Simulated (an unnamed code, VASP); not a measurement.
## One calculation of Sn, two programs

```
Sn
1.0
     0.00000    2.36134    2.36134
     2.36134    0.00000    2.36134
     2.36134    2.36134    0.00000
Sn
1
Direct
  0.00000 0.00000 0.00000
```

Alike in both runs: task relaxation of cell and atoms; functional PBEsol; k mesh 16 × 16 × 16; occupations gaussian, width 0.1 eV; no spin polarisation.

|  | VASP | unnamed code |
| --- | --- | --- |
| version | VASP 6.6.1 | unnamed code |
| potentials or method | VASP PAW PBE potentials, release 64 (Sn_d) | scalar-relativistic, plane waves, PAW |
| plane-wave cutoff (eV) | 600 | 420 |
| valence electrons in the cell | 14 | 14 |

```tsv
	VASP	unnamed code	unnamed code less VASP
gap on the k mesh at the Fermi level, each at its own relaxed structure (eV)	none	none	-
relaxed volume (Å³/atom)	26.51	26.57	+0.054
relaxed length of the cell vector where the two differ most in proportion (Å)	3.347	3.349	+0.0023
```

VASP's potentials were made for PBE, not for PBEsol. A gap of «none» marks a metal or a gap that the smearing closes.

Cost of the runs:

|  | VASP | unnamed code |
| --- | --- | --- |
| wall time | not given | 6.3 s |
| run on | 1 core | 1 thread |
| processor | Intel Xeon 6975P-C (Granite Rapids) | virtual AMD Turin (Zen 5) |
| launch command | `mpirun -np 1 vasp_std > vasp.out` | `dft run input.yaml --threads 1 --pin off --max-ram 2560MiB --backend cpu --events-out ev --progress --plain --runs-dir out` |

Each run was timed once on a host shared with other jobs, which can slow it. The unnamed code's time covers its whole relaxation, of 3 steps. The unnamed code was a development build.
